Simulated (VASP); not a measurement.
Crystal: BeZnSe.

```
CELL_PARAMETERS angstrom
0.00892 -3.53877 -0.04219
-6.95924 0.01783 0.01373
0.02006 -0.12327 -10.49745
ATOMIC_POSITIONS crystal
Be 0.49573 0.75084 0.99983
Be 0.51517 0.24460 0.00508
Be 0.00689 0.99363 0.00296
Be 0.00262 0.50799 0.00256
Zn 0.50842 0.75000 0.49198
Zn 0.49831 0.25725 0.49735
Zn 0.99981 0.98844 0.50779
Zn 0.00266 0.50706 0.49923
Se 0.98601 0.74682 0.13199
Se 0.98652 0.26045 0.13071
Se 0.50145 0.00785 0.86949
Se 0.49640 0.48506 0.86102
```

* Program: VASP 6.6.1
* Task: relaxation of cell and atoms
* Functional: PBE
* Potentials or basis: VASP PAW PBE potentials, release 64 (Be, Zn, Se)
* Cutoff: 600 eV
* k mesh: 6 × 4 × 2
* Occupations: gaussian, width 0.2 eV
* Spin: no spin polarisation

At the start: pressure 2.6 GPa; volume 21.54 Å³/atom.

**Question.** How do energy, volume and symmetry change on relaxing?

**Answer.** Over 14 steps the energy falls by 40.8 meV/atom and the volume is 22.95 Å³/atom (+6.5 %); space group P1 (No. 1, to 0.1 Å) before, P-1 (No. 2, to 0.1 Å).

The path:
```csv
step,energy change (eV),largest force (eV/Å),pressure (GPa),volume (Å³)
1,0.0000,1.3684,2.63,258.48
2,-0.3806,0.6215,-0.10,271.87
3,-0.3918,0.8053,-0.59,274.86
4,-0.4629,0.2485,0.00,273.80
5,-0.4669,0.2294,0.18,273.48
6,-0.4761,0.1306,-0.02,274.50
7,-0.4777,0.1359,-0.15,275.13
8,-0.4822,0.0696,-0.05,274.55
9,-0.4835,0.1009,0.04,274.07
10,-0.4856,0.0466,0.03,274.14
11,-0.4859,0.0635,0.03,274.18
12,-0.4872,0.0458,0.02,274.51
13,-0.4884,0.0382,-0.01,275.25
14,-0.4892,0.0181,0.02,275.38
```

Final structure:
```
CELL_PARAMETERS angstrom
-0.00161 -3.59453 -0.03593
-7.31902 -0.00438 0.04457
0.06609 -0.10716 -10.46888
ATOMIC_POSITIONS crystal
Be 0.49931 0.74986 0.99971
Be 0.49842 0.24959 0.99970
Be 0.99870 0.99924 0.00102
Be 0.99915 0.49984 0.00126
Zn 0.50225 0.75080 0.49568
Zn 0.50275 0.25085 0.50348
Zn 0.00219 0.00096 0.50426
Zn 0.00299 0.50025 0.49335
Se 0.99139 0.75206 0.13014
Se 0.99062 0.25182 0.12990
Se 0.50592 0.99722 0.87067
Se 0.50631 0.49752 0.87084
```

Timing: the PBE cell relaxation behind this (12 atoms in its input) needed 2 h on one MPI rank of Intel Xeon 8259CL. Command: `mpirun -np 1 vasp_std > vasp.out`. The host was shared with other jobs.
